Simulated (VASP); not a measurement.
# Ga2PN (P-3m1) in VASP: single point with PBE

Aim: the single point of Ga2PN with PBE.

Everything below comes from runs of VASP 6.6.1. Logs are shortened: lines on timing, memory, paths and dates and some standing lists are left out, and cuts for length are marked.

## Step 1: The cell of the first run

The structure is trigonal, space group P-3m1 (No. 164). Conventional cell: a = 3.089 Å, b = 3.089 Å, c = 6.468 Å, α = 90.00°, β = 90.00°, γ = 120.00°. Within 2.9 Å of Ga (site symmetry 3m) lie 3 N at 2.19 Å and 3 P at 2.66 Å. Within 3.5 Å of P (site symmetry -3m) lie 6 Ga at 2.66 Å and 6 P at 3.09 Å and 2 N at 3.23 Å. Within 2.9 Å of N (site symmetry -3m) lie 6 Ga at 2.19 Å.

The cell was generated, and may not be a known phase.

## Step 2: Single point, PBE

File INCAR:

```
SYSTEM = Ga2PN
ALGO = Normal
EDIFF = 1E-6
ENCUT = 600
GGA = PE
GGA_COMPAT = .FALSE.
ISIF = 2
ISMEAR = 0
LASPH = .TRUE.
LCHARG = .FALSE.
LREAL = .FALSE.
LWAVE = .FALSE.
NBANDS = 26
NELM = 120
PREC = Accurate
SIGMA = 0.15
```

File KPOINTS:

```
k-points
0
G
  5 5 3
  0 0 0
```

File POSCAR:

```
Ga2PN
1.0
    3.0887105395      0.0000000000      0.0000000000
   -1.5443552697      2.6749017921      0.0000000000
    0.0000000000      0.0000000000      6.4683917322
Ga P N
2 1 1
Direct
    0.6666666667      0.3333333333      0.3045351144
    0.3333333333      0.6666666667      0.6954648856
    0.0000000000      0.0000000000      0.0000000000
    0.0000000000      0.0000000000      0.5000000000
```

Potentials or basis: VASP PAW PBE potentials, release 64 (Ga_d, P, N).

Command:

```sh
$ cat potpaw_PBE.64/Ga_d/POTCAR potpaw_PBE.64/P/POTCAR potpaw_PBE.64/N/POTCAR > POTCAR
$ mpirun -np 1 vasp_std > vasp.out
```

OUTCAR:

```text
SYSTEM = Ga2PN
   EDIFF = 1E-6
   ENCUT = 600
   GGA = PE
   ISIF = 2
   ISMEAR = 0
   LASPH = .TRUE.
   LREAL = .FALSE.
   NELM = 120
   PREC = Accurate

 ion  position               nearest neighbor table
   1  0.667  0.333  0.305-   4 2.19   4 2.19   4 2.19   3 2.66   3 2.66   3 2.66
   2  0.333  0.667  0.695-   4 2.19   4 2.19   4 2.19   3 2.66   3 2.66   3 2.66
   3  0.000  0.000  0.000-   1 2.66   2 2.66   2 2.66   1 2.66   1 2.66   2 2.66
   4  0.000  0.000  0.500-   1 2.19   2 2.19   2 2.19   1 2.19   1 2.19   2 2.19

  LATTYP: Found a hexagonal cell.
 ALAT       =     3.0887105395
 C/A-ratio  =     2.0942045716

  Lattice vectors:

 A1 = (   3.0887105395,   0.0000000000,   0.0000000000)
 A2 = (  -1.5443552697,   2.6749017921,   0.0000000000)
 A3 = (   0.0000000000,   0.0000000000,   6.4683917322)

Analysis of symmetry for initial positions (statically):
=====================================================================
 Subroutine PRICEL returns:
 Original cell was already a primitive cell.

 Routine SETGRP: Setting up the symmetry group for a
 hexagonal supercell.

 Subroutine GETGRP returns: Found 12 space group operations
 (whereof 12 operations were pure point group operations)
 out of a pool of 24 trial point group operations.

The static configuration has the point symmetry D_3d.

Analysis of symmetry for dynamics (positions and initial velocities):
=====================================================================
 Subroutine PRICEL returns:
 Original cell was already a primitive cell.

 Routine SETGRP: Setting up the symmetry group for a
 hexagonal supercell.

 Subroutine GETGRP returns: Found 12 space group operations
 (whereof 12 operations were pure point group operations)
 out of a pool of 24 trial point group operations.

The dynamic configuration has the point symmetry D_3d.

 Subroutine INISYM returns: Found 12 space group operations
 (whereof 12 operations are pure point group operations),
 and found     1 'primitive' translations

----------------------------------------------------------------------------------------

                                     Primitive cell

  volume of cell :      53.4418

  direct lattice vectors                    reciprocal lattice vectors
     3.088710540  0.000000000  0.000000000     0.323759701  0.186922750  0.000000000
    -1.544355270  2.674901792  0.000000000     0.000000000  0.373845501  0.000000000
     0.000000000  0.000000000  6.468391732     0.000000000  0.000000000  0.154597934
[... 75 lines left out ...]
   EDIFF  = 0.1E-05   stopping-criterion for ELM
   LREAL  =      F    real-space projection
   EDIFFG = 0.1E-04   stopping-criterion for IOM
   NSW    =      0    number of steps for IOM
   IBRION =     -1    ionic relax: 0-MD 1-quasi-New 2-CG
   NFREE  =      0    steps in history (QN), initial steepest desc. (CG)
   ISIF   =      2    stress and relaxation
   ISYM   =      2    0-nonsym 1-usesym 2-fastsym
   POTIM  = 0.5000    time-step for ionic-motion
   TEBEG  =    0.0;   TEEND  =   0.0 temperature during run
   PSTRESS=    0.0 pullay stress
   NELECT =      36.0000    total number of electrons
   NUPDOWN=      -1.0000    fix difference up-down
   EMIN   =  10.00;   EMAX   =-10.00  energy-range for DOS
   EFERMI =   0.00;   METHOD = LEGACY
   ISMEAR =     0;   SIGMA  =   0.15  broadening in eV -4-tet -1-fermi 0-gaus
   EFERMI_NEDOS =   21; number of points for ismear=-14 and -15
   IALGO  =     38    algorithm
   IMIX   =      4    mixing-type and parameters
     AMIX     =   0.40;   BMIX     =  1.00
     AMIX_MAG =   1.60;   BMIX_MAG =  1.00
  volume/ion in A,a.u.               =      13.36        90.16
  Fermi-wavevector in a.u.,A,eV,Ry     =   1.435099  2.711944 28.021325  2.059509
  Thomas-Fermi vector in A             =   2.554435
   LORBIT       =      0    0 simple, 1 ext, 2 COOP (PROOUT), +10 PAW based schemes
   GGA     = PE    functional components
   LHFCALC =     F    Hartree Fock is set to
   AEXX    =    0.0000 exact exchange contribution
   IVDW    =     0    specifies the selected vdW correction
   LEPSILON=     F    determine dielectric tensor
   LRPA    =     F    only Hartree local field effects (RPA)
 non-spin polarized calculation
 Gauss-broadening in eV      SIGMA  =   0.15
  energy-cutoff  :      600.00
  volume of cell :       53.44
 maximum number of plane-waves:      1794
 NGX is ok and might be reduce to    28

 number of electron      36.0000011 magnetization

 Free energy of the ion-electron system (eV)
  ---------------------------------------------------
  ext. energy  EPLUGINS =         0.00000000
  ---------------------------------------------------
  free energy    TOTEN  =       -18.40901993 eV

  energy without entropy =      -18.40477805  energy(sigma->0) =      -18.40689899

 E-fermi :   7.6380     XC(G=0): -11.7928

 val. band max:        7.5353479144   @ k =   0.2000   0.0000   0.0000
 cond. band min:       8.0940366870   @ k =   0.0000   0.0000   0.3333
 fundamental gap:      0.5586887726
 Fermi energy:         7.6379683580

 k-point     1 :       0.0000    0.0000    0.0000
  band No.  band energies     occupation
      1      -9.0318      2.00000
      2      -7.4368      2.00000
      3      -7.4368      2.00000
      4      -7.4221      2.00000
      5      -7.3940      2.00000
      6      -7.3876      2.00000
[... 337 lines left out ...]
     25      15.9959      0.00000
     26      16.9590      0.00000

------------------------ aborting loop because EDIFF is reached ----------------------------------------

  FORCE on cell =-STRESS in cart. coord.  units (eV):
  Direction    XX          YY          ZZ          XY          YZ          ZX
  --------------------------------------------------------------------------------------
  -------------------------------------------------------------------------------------
  Total        0.1661884      0.1661884      0.0424136      0.0000000      0.0000000      0.0000000
  in kB        4.9822995      4.9822995      1.2715529      0.0000000      0.0000000      0.0000000
  external PRESSURE =       3.7453839 kB  Pullay stress =       0.0000000 kB

 VOLUME and BASIS-vectors are now :
 -----------------------------------------------------------------------------
  energy-cutoff  :      600.00
  volume of cell :       53.44
      direct lattice vectors                 reciprocal lattice vectors
     3.088710540  0.000000000  0.000000000     0.323759701  0.186922750  0.000000000
    -1.544355270  2.674901792  0.000000000     0.000000000  0.373845501  0.000000000
     0.000000000  0.000000000  6.468391732     0.000000000  0.000000000  0.154597934

 POSITION                                       TOTAL-FORCE (eV/Angst)
 -----------------------------------------------------------------------------------
      1.54436      0.89163      1.96985        -0.000000      0.000000     -0.012987
     -0.00000      1.78327      4.49854         0.000000     -0.000000      0.012987
      0.00000      0.00000      0.00000        -0.000000      0.000000      0.000000
      0.00000      0.00000      3.23420        -0.000000      0.000000      0.000000
 -----------------------------------------------------------------------------------
    total drift:                                0.000000     -0.000000      0.000000

  FREE ENERGIE OF THE ION-ELECTRON SYSTEM (eV)
  ---------------------------------------------------
  free  energy   TOTEN  =       -18.4090199297 eV

  energy  without entropy=      -18.4047780522  energy(sigma->0) =      -18.40689899
```

OSZICAR:

```text
N       E                     dE             d eps       ncg     rms          rms(c)
DAV:   1     0.264346626232E+03    0.26435E+03   -0.18770E+04   664   0.256E+03
DAV:   2     0.143676088002E+02   -0.24998E+03   -0.23948E+03   656   0.501E+02
DAV:   3    -0.190510161330E+02   -0.33419E+02   -0.32673E+02   782   0.138E+02
DAV:   4    -0.203101733240E+02   -0.12592E+01   -0.12523E+01   710   0.273E+01
DAV:   5    -0.203442051760E+02   -0.34032E-01   -0.33951E-01   848   0.443E+00    0.834E+00
DAV:   6    -0.184931644616E+02    0.18510E+01   -0.62094E+00  1054   0.297E+01    0.360E+00
DAV:   7    -0.184297189885E+02    0.63445E-01   -0.12157E+00   754   0.725E+00    0.231E+00
DAV:   8    -0.184146637300E+02    0.15055E-01   -0.17779E-01   792   0.252E+00    0.797E-01
DAV:   9    -0.184088266100E+02    0.58371E-02   -0.11606E-02   908   0.132E+00    0.194E-01
DAV:  10    -0.184090059838E+02   -0.17937E-03   -0.24187E-03   688   0.356E-01    0.961E-02
DAV:  11    -0.184090112333E+02   -0.52495E-05   -0.11103E-04   890   0.888E-02    0.700E-02
DAV:  12    -0.184090202413E+02   -0.90081E-05   -0.52597E-05   896   0.510E-02    0.128E-02
DAV:  13    -0.184090199297E+02    0.31163E-06   -0.60465E-06   712   0.180E-02
   1 F= -.18409020E+02 E0= -.18406899E+02  d E =-.424188E-02
```

stdout:

```text
POSCAR found type information on POSCAR GaP N
 POSCAR found :  3 types and       4 ions
 scaLAPACK will be used
 LDA part: xc-table for (Slater+PW92), standard interpolation
 POSCAR, INCAR and KPOINTS ok, starting setup
 FFT: planning ... GRIDC
 FFT: planning ... GRID_SOFT
 FFT: planning ... GRID
 WAVECAR not read
 entering main loop
```

Wall time 21 s (1 thread of Intel Xeon 8481C, shared host); peak memory 0.2 GiB.

What came out:

| Property | Result |
| --- | --- |
| Free energy | -18.4090 eV |
| Pressure | 0.4 GPa |
| Largest force | 0.013 eV/Å |
| Band gap on the k mesh | zero (bands 18 and 19 overlap by 3.53 eV) |

Forces in eV/Å, atoms in the order of the input:
```
Ga   0.000  0.000 -0.013
Ga   0.000  0.000  0.013
P    0.000  0.000  0.000
N    0.000  0.000  0.000
```

Levels at points of the mesh, in eV from the Fermi level:
```
           k point  band 14  band 15  band 16  band 17  band 18  band 19  band 20  band 21  band 22  band 23
(0.00, 0.00, 0.00)    -2.91    -1.99    -1.62    -1.62     2.80     2.80     4.54     5.36     7.24     7.24
```

Caveat: the k points lie up to 0.47 Å⁻¹ apart, too coarse for converged energies and pressures of a metal.

The gap in the log of VASP goes by the Fermi energy; the results here count the filled bands.